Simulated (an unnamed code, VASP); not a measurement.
**Nb2N: VASP beside the unnamed code**

```
Nb N
1.0
     2.99000    0.00000    0.00000
    -1.49500    2.58942    0.00000
     0.00000    0.00000   30.00000
Nb N
2 1
Cartesian
  0.0000 1.7263 16.1910
  1.4950 0.8631 13.8090
  0.0000 0.0000 15.0000
```

Alike in both runs: task single point; functional PBE; dispersion D3(BJ); k mesh 15 × 15 × 1; occupations gaussian, width 0.1 eV; no spin polarisation.

```csv
,VASP,unnamed code
version,VASP 6.6.1,unnamed code
potentials or method,"VASP PAW PBE potentials, release 64 (Nb_sv, N), cutoff 520 eV","scalar-relativistic, plane waves, PAW"
valence electrons in the cell,31,31
```

The unnamed code gave:

| Item | Value |
| --- | --- |
| gap on the k mesh at the Fermi level (eV) | none |
| rms of the force components (eV/Å) | 0.230 |

Problem. What did VASP give for the same quantities?

Solution. gap on the k mesh at the Fermi level (eV): none; rms of the force components (eV/Å): 0.218.

Atom by atom the forces differ by 0.012 eV/Å (rms over components). A gap of «none» marks a metal or a gap that the smearing closes.

Run times:

|  | VASP | unnamed code |
| --- | --- | --- |
| wall time | not given | 7 s |
| run on | 1 core | 1 thread |
| processor | Intel Xeon 8259CL | Arm Neoverse V2 |
| launch command | `mpirun -np 1 vasp_std > vasp.out` | `dft run input.yaml --threads 1 --pin off --max-ram 3072MiB --backend cpu --events-out ev --progress --plain --runs-dir out` |

Each time is that of a single run on a shared host, so it is rough. A run may also have computed things that aren't shown. The unnamed code was a development build. These times show the scale of the cost.
